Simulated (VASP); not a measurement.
GaP: single point with LDA

**The experiment to reproduce.**

From “Stacking defects in GaP nanowires: Electronic structure and optical properties”, 2018, arxiv:1810.01194, for a bulk crystal of GaP at 10 K: band gap 2.34 eV (indirect).

GaP:

```xyz
2
Lattice="0.0000 2.6957 2.6957 2.6957 0.0000 2.6957 2.6957 2.6957 0.0000" Properties=species:S:1:pos:R:3 pbc="T T T"
Ga    0.0000    0.0000    0.0000
P     4.0435    4.0435    4.0435
```

```json
{
 "Program": "VASP 6.6.1",
 "Task": "single point",
 "Functional": "LDA",
 "Potentials or basis": "VASP PAW LDA potentials, release 64 (Ga_d, P)",
 "Cutoff": "500 eV",
 "k mesh": "8 × 8 × 8",
 "Occupations": "gaussian, width 0.02 eV",
 "Spin": "no spin polarisation"
}
```

* Pressure: 0.1 GPa
* Band gap on the k mesh: 1.43 eV (least direct gap 1.91 eV)

Levels at points of the mesh, in eV from the valence-band top:
```
           k point  band 6  band 7  band 8  band 9  band 10  band 11  band 12  band 13
(0.00, 0.00, 0.00)  -12.76    0.00    0.00    0.00     1.91     3.78     3.78     3.78
(0.50, 0.00, 0.00)  -10.57   -6.90   -1.18   -1.18     1.62     4.62     4.62     8.11
(0.50, 0.50, 0.00)   -9.60   -7.00   -2.82   -2.82     1.43     1.65    10.70    10.70
```

Run time: 19 s on 1 thread of Intel(R) Xeon(R) Processor (Emerald Rapids), with other jobs on the host, peak memory 0.14 GiB.

A measured gap of GaP is 2.34 eV (indirect; 10 K; quoted in “Stacking defects in GaP nanowires: Electronic structure and optical properties”, 2018, arxiv:1810.01194); the calculated 1.43 eV misses it by -0.91 eV. Spin-orbit coupling on Ga is left out. The value is that of LDA on a finite k mesh, which can miss the band edges, without temperature or zero-point motion. Semilocal functionals fall short of measured gaps as a rule.
